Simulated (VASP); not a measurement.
## Si: single point with PBE

Si:

```xyz
2
Lattice="0.0000 2.6881 2.6881 2.6881 0.0000 2.6881 2.6881 2.6881 0.0000" Properties=species:S:1:pos:R:3 pbc="T T T"
Si    0.0000    0.0000    0.0000
Si    1.3440    1.3440    1.3440
```

- Program: VASP 6.6.1
- Task: single point
- Functional: PBE
- Potentials or basis: VASP PAW PBE potentials, release 64 (Si)
- Cutoff: 500 eV
- k mesh: 12 × 12 × 12
- Occupations: gaussian, width 0.01 eV
- Spin: no spin polarisation

The pressure is 5.1 GPa and the band gap on the k mesh is 0.52 eV (least direct gap 2.58 eV).

Levels at points of the mesh, in eV from the valence-band top:
| k point | band 1 | band 2 | band 3 | band 4 | band 5 | band 6 | band 7 | band 8 |
| --- | --- | --- | --- | --- | --- | --- | --- | --- |
| (0.00, 0.00, 0.00) | -12.17 | 0.00 | 0.00 | 0.00 | 2.58 | 2.58 | 2.58 | 3.73 |
| (0.50, 0.00, 0.00) | -9.76 | -7.11 | -1.22 | -1.22 | 1.65 | 3.33 | 3.33 | 7.77 |
| (0.50, 0.50, 0.00) | -7.91 | -7.91 | -2.93 | -2.93 | 0.65 | 0.65 | 10.38 | 10.38 |

It took 40 s on 1 thread of Intel Xeon 8259CL, on a shared host, peak memory 0.16 GiB.

Caveat: the cell stands under pressure. A k mesh can miss the band edges.
